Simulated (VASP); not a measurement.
# Pt (P6_3/mmc) in VASP: notebook

The runs below take Pt through relaxation of shape and atoms at fixed volume, single point, with r2SCAN.

Everything below comes from runs of VASP 6.6.1. Logs are shortened: lines on timing, memory, paths and dates and some standing lists are left out, and cuts for length are marked.

## (1) The cell of the first run

It takes space group P6_3/mmc (No. 194, hexagonal). Conventional cell: a = 2.760 Å, b = 2.760 Å, c = 4.813 Å, α = 90.00°, β = 90.00°, γ = 120.00°. Within 3.6 Å of Pt (site symmetry -6m2) lie 12 Pt at 2.76 to 2.89 Å.

This isn't the form of Pt at room conditions, which is fcc.

## (2) Relaxation of shape and atoms at fixed volume, r2SCAN (15.87 Å³/atom)

POSCAR reads:

```
Pt
1.0
    2.7600301746      0.0000000000      0.0000000000
   -1.3800150873      2.3902562464      0.0000000000
    0.0000000000      0.0000000000      4.8125380535
Pt
2
Direct
    0.6666666667      0.3333333333      0.7500000000
    0.3333333333      0.6666666667      0.2500000000
```

INCAR.step1 reads:

```
SYSTEM = Pt
PREC = Accurate
ENCUT = 600
ISMEAR = 0
SIGMA = 0.1
LREAL = .FALSE.
LASPH = .TRUE.
NELM = 100
GGA = PE
ALGO = Normal
EDIFF = 1E-4
LWAVE = .TRUE.
LCHARG = .FALSE.
```

INCAR.step2 reads:

```
SYSTEM = Pt
PREC = Accurate
ENCUT = 600
EDIFF = 1E-6
ISMEAR = 0
SIGMA = 0.1
LREAL = .FALSE.
LASPH = .TRUE.
NELM = 100
ALGO = Normal
ISIF = 4
LWAVE = .FALSE.
LCHARG = .FALSE.
METAGGA = R2SCAN
LMIXTAU = .TRUE.
IBRION = 2
NSW = 50
EDIFFG = -0.01
ISTART = 1
```

KPOINTS reads:

```
regular mesh
0
G
  18 18 10
  0 0 0
```

Potentials or basis: VASP PAW PBE potentials, release 64 (Pt).

On the command line:

```console
cat potpaw_PBE.64/Pt/POTCAR > POTCAR
cp INCAR.step1 INCAR
mpirun -np 1 vasp_std > vasp.out
cp INCAR.step2 INCAR
mpirun -np 1 vasp_std > vasp.out
```

OUTCAR:

```text
SYSTEM = Pt
   PREC = Accurate
   ENCUT = 600
   EDIFF = 1E-6
   ISMEAR = 0
   LREAL = .FALSE.
   LASPH = .TRUE.
   NELM = 100
   ISIF = 4
   METAGGA = R2SCAN
   IBRION = 2
   NSW = 50
   EDIFFG = -0.01
   ISTART = 1

 ion  position               nearest neighbor table
   1  0.667  0.333  0.750-   2 2.89   2 2.89   2 2.89   2 2.89   2 2.89   2 2.89
   2  0.333  0.667  0.250-   1 2.89   1 2.89   1 2.89   1 2.89   1 2.89   1 2.89

  LATTYP: Found a hexagonal cell.
 ALAT       =     2.7600301746
 C/A-ratio  =     1.7436541447

  Lattice vectors:

 A1 = (   2.7600301746,   0.0000000000,   0.0000000000)
 A2 = (  -1.3800150873,   2.3902562464,   0.0000000000)
 A3 = (   0.0000000000,   0.0000000000,   4.8125380535)

Analysis of symmetry for initial positions (statically):
=====================================================================
 Subroutine PRICEL returns:
 Original cell was already a primitive cell.

 Routine SETGRP: Setting up the symmetry group for a
 hexagonal supercell.

 Subroutine GETGRP returns: Found 24 space group operations
 (whereof 12 operations were pure point group operations)
 out of a pool of 24 trial point group operations.

The static configuration has the point symmetry D_3d.
 The point group associated with its full space group is D_6h.

Analysis of symmetry for dynamics (positions and initial velocities):
=====================================================================
 Subroutine PRICEL returns:
 Original cell was already a primitive cell.

 Routine SETGRP: Setting up the symmetry group for a
 hexagonal supercell.

 Subroutine GETGRP returns: Found 24 space group operations
 (whereof 12 operations were pure point group operations)
 out of a pool of 24 trial point group operations.

The dynamic configuration has the point symmetry D_3d.
 The point group associated with its full space group is D_6h.

 Subroutine INISYM returns: Found 24 space group operations
 (whereof 12 operations are pure point group operations),
 and found     1 'primitive' translations

----------------------------------------------------------------------------------------

                                     Primitive cell

  volume of cell :      31.7492

  direct lattice vectors                    reciprocal lattice vectors
     2.760030175  0.000000000  0.000000000     0.362314879  0.209182593  0.000000000
    -1.380015087  2.390256246  0.000000000     0.000000000  0.418365186  0.000000000
     0.000000000  0.000000000  4.812538053     0.000000000  0.000000000  0.207790565

  length of vectors
     2.760030175  2.760030175  4.812538053     0.418365186  0.418365186  0.207790565

  position of ions in fractional coordinates (direct lattice)
     0.666666667  0.333333333  0.750000000
     0.333333333  0.666666667  0.250000000

  ion indices of the primitive-cell ions
   primitive index   ion index
                 1           1
                 2           2

----------------------------------------------------------------------------------------

 KPOINTS: regular mesh

Automatic generation of k-mesh.
 Grid dimensions read from file:
 generate k-points for:   18   18   10

 Generating k-lattice:

  Cartesian coordinates                     Fractional coordinates (reciprocal lattice)
     0.020128604  0.011621255  0.000000000     0.055555556  0.000000000  0.000000000
     0.000000000  0.023242510  0.000000000     0.000000000  0.055555556  0.000000000
     0.000000000  0.000000000  0.020779056     0.000000000  0.000000000  0.100000000

  Length of vectors
     0.023242510  0.023242510  0.020779056
[... 64 lines left out ...]
   PSTRESS=    0.0 pullay stress
   NELECT =      20.0000    total number of electrons
   NUPDOWN=      -1.0000    fix difference up-down
   EMIN   =  10.00;   EMAX   =-10.00  energy-range for DOS
   EFERMI =   0.00;   METHOD = LEGACY
   ISMEAR =     0;   SIGMA  =   0.10  broadening in eV -4-tet -1-fermi 0-gaus
   EFERMI_NEDOS =   21; number of points for ismear=-14 and -15
   IALGO  =     38    algorithm
   IMIX   =      4    mixing-type and parameters
     AMIX     =   0.40;   BMIX     =  1.00
     AMIX_MAG =   1.60;   BMIX_MAG =  1.00
  volume/ion in A,a.u.               =      15.87       107.13
  Fermi-wavevector in a.u.,A,eV,Ry     =   1.403376  2.651996 26.796182  1.969464
  Thomas-Fermi vector in A             =   2.526044
   LORBIT       =      0    0 simple, 1 ext, 2 COOP (PROOUT), +10 PAW based schemes
   METAGGA = R2SCAN    functional components
   LHFCALC =     F    Hartree Fock is set to
   AEXX    =    0.0000 exact exchange contribution
   IVDW    =     0    specifies the selected vdW correction
   LEPSILON=     F    determine dielectric tensor
   LRPA    =     F    only Hartree local field effects (RPA)
 conjugate gradient relaxation of ions
 non-spin polarized calculation
 Gauss-broadening in eV      SIGMA  =   0.10
  energy-cutoff  :      600.00
  volume of cell :       31.75
 maximum number of plane-waves:      1082
 NGX is ok and might be reduce to    24

--------------------------------------- Ionic step        1  -------------------------------------------

 number of electron      20.0000003 magnetization

 Free energy of the ion-electron system (eV)
  ---------------------------------------------------
  ext. energy  EPLUGINS =         0.00000000
  ---------------------------------------------------
  free energy    TOTEN  =      -102.86691107 eV

  energy without entropy =     -102.85013375  energy(sigma->0) =     -102.85852241

------------------------ aborting loop because EDIFF is reached ----------------------------------------

  FORCE on cell =-STRESS in cart. coord.  units (eV):
  Direction    XX          YY          ZZ          XY          YZ          ZX
  --------------------------------------------------------------------------------------
  -------------------------------------------------------------------------------------
  Total       -1.3771276     -1.3771276     -1.2007906     -0.0000000      0.0000000      0.0000000
  in kB      -69.4947960    -69.4947960    -60.5962023     -0.0000000      0.0000000      0.0000000
  external PRESSURE =     -66.5285981 kB  Pullay stress =       0.0000000 kB

 VOLUME and BASIS-vectors are now :
 -----------------------------------------------------------------------------
  energy-cutoff  :      600.00
  volume of cell :       31.75
      direct lattice vectors                 reciprocal lattice vectors
     2.760030175  0.000000000  0.000000000     0.362314879  0.209182593  0.000000000
    -1.380015087  2.390256246  0.000000000     0.000000000  0.418365186  0.000000000
     0.000000000  0.000000000  4.812538053     0.000000000  0.000000000  0.207790565

 POSITION                                       TOTAL-FORCE (eV/Angst)
 -----------------------------------------------------------------------------------
      1.38002      0.79675      3.60940        -0.000000     -0.000000      0.000000
     -0.00000      1.59350      1.20313         0.000000      0.000000      0.000000
 -----------------------------------------------------------------------------------
    total drift:                               -0.000000      0.000000     -0.000000

  FREE ENERGIE OF THE ION-ELECTRON SYSTEM (eV)
  ---------------------------------------------------
  free  energy   TOTEN  =      -102.8669110678 eV

  energy  without entropy=     -102.8501337530  energy(sigma->0) =     -102.85852241

--------------------------------------- Ionic step        2  -------------------------------------------

 number of electron      20.0000002 magnetization

 Free energy of the ion-electron system (eV)
  ---------------------------------------------------
  ext. energy  EPLUGINS =         0.00000000
  ---------------------------------------------------
  free energy    TOTEN  =      -102.86718761 eV

  energy without entropy =     -102.85069011  energy(sigma->0) =     -102.85893886

 E-fermi :  10.0234     XC(G=0): -14.2593

 val. band max:       10.0169186659   @ k =   0.2778   0.0556   0.5000
 cond. band min:      10.0308232881   @ k =   0.3889  -0.0000   0.4000
 fundamental gap:      0.0139046222
 Fermi energy:        10.0234247235

 k-point     1 :       0.0000    0.0000    0.0000
  band No.  band energies     occupation
      1       0.1469      2.00000
      2       2.7650      2.00000
      3       5.9581      2.00000
      4       6.5150      2.00000
      5       6.5150      2.00000
      6       6.8695      2.00000
      7       6.8695      2.00000
      8       8.1971      2.00000
      9       8.1971      2.00000
     10       9.4732      2.00000
     11       9.7612      1.99979
     12       9.7612      1.99979
     13      14.8146      0.00000
     14      26.1609      0.00000
[... 377 lines left out ...]
      1       3.8069      2.00000
      2       3.8925      2.00000
      3       4.3826      2.00000
      4       6.4891      2.00000
      5       6.7922      2.00000
      6       6.8020      2.00000
      7       7.1464      2.00000
      8       9.6269      2.00000
      9       9.7309      1.99996
     10      10.1577      0.05760
     11      12.2224      0.00000
     12      15.5387      0.00000
     13      17.2424      0.00000
     14      19.4719      0.00000

 [... further k-points ...]

------------------------ aborting loop because EDIFF is reached ----------------------------------------

  FORCE on cell =-STRESS in cart. coord.  units (eV):
  Direction    XX          YY          ZZ          XY          YZ          ZX
  --------------------------------------------------------------------------------------
  -------------------------------------------------------------------------------------
  Total       -1.3005817     -1.3005817     -1.2849537      0.0000000      0.0000000      0.0000000
  in kB      -65.6320171    -65.6320171    -64.8433716      0.0000000      0.0000000      0.0000000
  external PRESSURE =     -65.3691352 kB  Pullay stress =       0.0000000 kB

 VOLUME and BASIS-vectors are now :
 -----------------------------------------------------------------------------
  energy-cutoff  :      600.00
  volume of cell :       31.75
      direct lattice vectors                 reciprocal lattice vectors
     2.756122465  0.000000000  0.000000000     0.362828580  0.209479178 -0.000000000
    -1.378061232  2.386872070  0.000000000     0.000000000  0.418958357 -0.000000000
     0.000000000  0.000000000  4.826194438     0.000000000 -0.000000000  0.207202593

 POSITION                                       TOTAL-FORCE (eV/Angst)
 -----------------------------------------------------------------------------------
      1.37806      0.79562      3.61965         0.000000      0.000000      0.000000
     -0.00000      1.59125      1.20655        -0.000000     -0.000000      0.000000
 -----------------------------------------------------------------------------------
    total drift:                               -0.000000      0.000000     -0.000000

  FREE ENERGIE OF THE ION-ELECTRON SYSTEM (eV)
  ---------------------------------------------------
  free  energy   TOTEN  =      -102.8671876087 eV

  energy  without entropy=     -102.8506901116  energy(sigma->0) =     -102.85893886

 reached required accuracy - stopping structural energy minimisation
```

It took 3.1 min on 1 thread of Intel Xeon 6975P-C (Granite Rapids), shared host; peak memory 0.25 GiB.

Results:

```
Free energy               : -102.8672 eV
Energy gained by relaxing : 0.1 meV/atom
Ionic steps               : 2
Pressure after relaxing   : -6.5 GPa
Band gap on the k mesh    : zero (bands 10 and 11 overlap by 1.38 eV)
```

The path:
| step | energy change (eV) | largest force (eV/Å) | pressure (GPa) | volume (Å³) |
| --- | --- | --- | --- | --- |
| 1 | 0.0000 | 0.0000 | -6.65 | 31.75 |
| 2 | -0.0003 | 0.0000 | -6.54 | 31.75 |

Final structure:
```xyz
2
Lattice="2.7561 0.0000 0.0000 -1.3781 2.3869 0.0000 0.0000 0.0000 4.8262" Properties=species:S:1:pos:R:3 pbc="T T T"
Pt    1.3781    0.7956    3.6196
Pt    0.0000    1.5912    1.2065
```

Caveat: the PAW data sets were made with another functional, which shifts forces and pressure a little; spin-orbit coupling is left out, which moves the levels of the heavy elements.

## (3) Relaxation of shape and atoms at fixed volume, r2SCAN (14.03 Å³/atom)

This run uses another cell than the first one, of 14.03 Å³/atom.

POSCAR reads:

```
Pt
1.0
    2.6571400376      0.0000000000      0.0000000000
   -1.3285700188      2.3011507740      0.0000000000
    0.0000000000      0.0000000000      4.5875109898
Pt
2
Direct
    0.6666666667      0.3333333333      0.7500000000
    0.3333333333      0.6666666667      0.2500000000
```

INCAR.step1, as its differences from that of step 2:

```diff
@@ -7,3 +7,3 @@
 LASPH = .TRUE.
-NELM = 100
+NELM = 80
 GGA = PE
```

INCAR.step2, as its differences from that of step 2:

```diff
@@ -8,3 +8,3 @@
 LASPH = .TRUE.
-NELM = 100
+NELM = 80
 ALGO = Normal
```

KPOINTS reads:

```
Automatic mesh
0
G
  18 18 10
  0 0 0
```

Potentials or basis: VASP PAW PBE potentials, release 64 (Pt).

On the command line:

```console
cat potpaw_PBE.64/Pt/POTCAR > POTCAR
cp INCAR.step1 INCAR
mpirun -np 1 vasp_std > vasp.out
cp INCAR.step2 INCAR
mpirun -np 1 vasp_std > vasp.out
```

Run time: 16 min. Hardware: 1 thread of Intel Xeon 8259CL, shared host; peak memory 0.25 GiB.

It converged, with:

| Quantity | Value |
| --- | --- |
| Free energy | -102.6177 eV |
| Energy gained by relaxing | 0.3 meV/atom |
| Ionic steps | 3 |
| Pressure after relaxing | 33.3 GPa |
| Band gap on the k mesh | zero (bands 10 and 11 overlap by 1.66 eV) |

The path:
| step | energy change (eV) | largest force (eV/Å) | pressure (GPa) | volume (Å³) |
| --- | --- | --- | --- | --- |
| 1 | 0.0000 | 0.0000 | 33.44 | 28.05 |
| 2 | -0.0004 | 0.0000 | 33.24 | 28.05 |
| 3 | -0.0005 | 0.0000 | 33.30 | 28.05 |

Final structure:
```
Pt
1.0
     2.66171    0.00000    0.00000
    -1.33085    2.30511    0.00000
     0.00000    0.00000    4.57178
Pt
2
Direct
  0.66667 0.33333 0.75000
  0.33333 0.66667 0.25000
```

Levels at points of the mesh, in eV from the Fermi level:
```
           k point  band 6  band 7  band 8  band 9  band 10  band 11  band 12  band 13  band 14
(0.00, 0.00, 0.00)   -3.80   -3.80   -2.40   -2.40    -1.02    -0.33    -0.33     5.96    15.74
(0.50, 0.00, 0.00)   -3.60   -3.25    0.02    0.34     0.62     2.68     4.39     8.37    10.01
(0.00, 0.00, 0.50)   -4.29   -4.29   -4.29   -1.05    -1.05    -1.05    -1.05    13.63    13.63
(0.50, 0.00, 0.50)   -2.37   -1.12   -1.12    0.50     0.50     1.84     1.84     7.76     7.76
```

Caveat: the PAW data sets were made with another functional, which shifts forces and pressure a little; spin-orbit coupling is left out, which moves the levels of the heavy elements.

## (4) Single point, r2SCAN

This run uses another cell than the first one, of 15.81 Å³/atom.

POSCAR reads:

```
Pt
1.0
    2.7606656158      0.0000000000      0.0000000000
   -1.3803328079      2.3908065546      0.0000000000
    0.0000000000      0.0000000000      4.7921340000
Pt
2
Direct
    0.6666666700      0.3333333300      0.7500000000
    0.3333333300      0.6666666700      0.2500000000
```

INCAR.step1 reads:

```
PREC = Accurate
ENCUT = 550
ISMEAR = 0
SIGMA = 0.1
LREAL = False
LASPH = True
NELM = 120
NBANDS = 17
GGA = PE
ALGO = Normal
EDIFF = 1E-5
LWAVE = True
LCHARG = False
GGA_COMPAT = False
```

INCAR.step2 reads:

```
PREC = Accurate
ENCUT = 550
EDIFF = 1E-6
ISMEAR = 0
SIGMA = 0.1
LREAL = False
LASPH = True
NELM = 120
ALGO = Normal
ISIF = 2
LWAVE = False
LCHARG = False
METAGGA = R2SCAN
LMIXTAU = True
NBANDS = 17
ISTART = 1
GGA_COMPAT = False
```

KPOINTS reads:

```
regular mesh
0
Gamma
  9 9 4
```

On the command line:

```console
cat potpaw_PBE.64/Pt/POTCAR > POTCAR
cp INCAR.step1 INCAR
mpirun -np 1 vasp_std > vasp.out
cp INCAR.step2 INCAR
mpirun -np 1 vasp_std > vasp.out
```

Wall time 74 s (1 thread of Intel Xeon 8481C, shared host); peak memory 0.17 GiB.

The run converged. Its results:

* Free energy: -102.8668 eV
* Pressure: -5.8 GPa
* Band gap on the k mesh: zero (bands 10 and 11 overlap by 1.23 eV)

Stress tensor (GPa, compression positive):
```
-6.57  0.00  0.00
 0.00 -6.57  0.00
 0.00  0.00 -4.40
```

Levels at points of the mesh, in eV from the Fermi level:
```csv
k point,band 6,band 7,band 8,band 9,band 10,band 11,band 12,band 13,band 14,band 15
"(0.00, 0.00, 0.00)",-3.15,-3.15,-1.90,-1.90,-0.51,-0.27,-0.27,4.93,16.09,16.57
"(0.00, 0.00, 0.50)",-3.52,-3.52,-3.52,-0.86,-0.86,-0.86,-0.86,12.56,12.56,16.45
```

Caveat: the cell stands under tension; the PAW data sets were made with another functional, which shifts forces and pressure a little; spin-orbit coupling is left out, which moves the levels of the heavy elements.

## (5) Overview

| task | cell | k mesh | cutoff (eV) | gap on the mesh (eV) | pressure (GPa) |
| --- | --- | --- | --- | --- | --- |
| relaxation of shape and atoms at fixed volume | relaxed from a = 2.760, b = 2.760, c = 4.813 Å, angles 90.0, 90.0, 120.0°, 2 atoms | 18 × 18 × 10 | 600 | none | -6.5 |
| relaxation of shape and atoms at fixed volume | relaxed from a = 2.657, b = 2.657, c = 4.588 Å, angles 90.0, 90.0, 120.0°, 2 atoms | 18 × 18 × 10 | 600 | none | 33.3 |
| single point | a = 2.761, b = 2.761, c = 4.792 Å, angles 90.0, 90.0, 120.0°, 2 atoms | 9 × 9 × 4 | 550 | none | -5.8 |

Alike in all rows: level r2SCAN; potentials or basis VASP PAW PBE potentials, release 64 (Pt); no spin polarisation; smearing gaussian 0.1 eV.

Caveats: the PAW data sets were made with another functional, which shifts forces and pressure a little; spin-orbit coupling is left out, which moves the levels of the heavy elements; the cell stands under tension (at least some runs).

Absolute energies hang on the potentials; compare differences alone.

The gap in the log of VASP goes by the Fermi energy; the results here count the filled bands.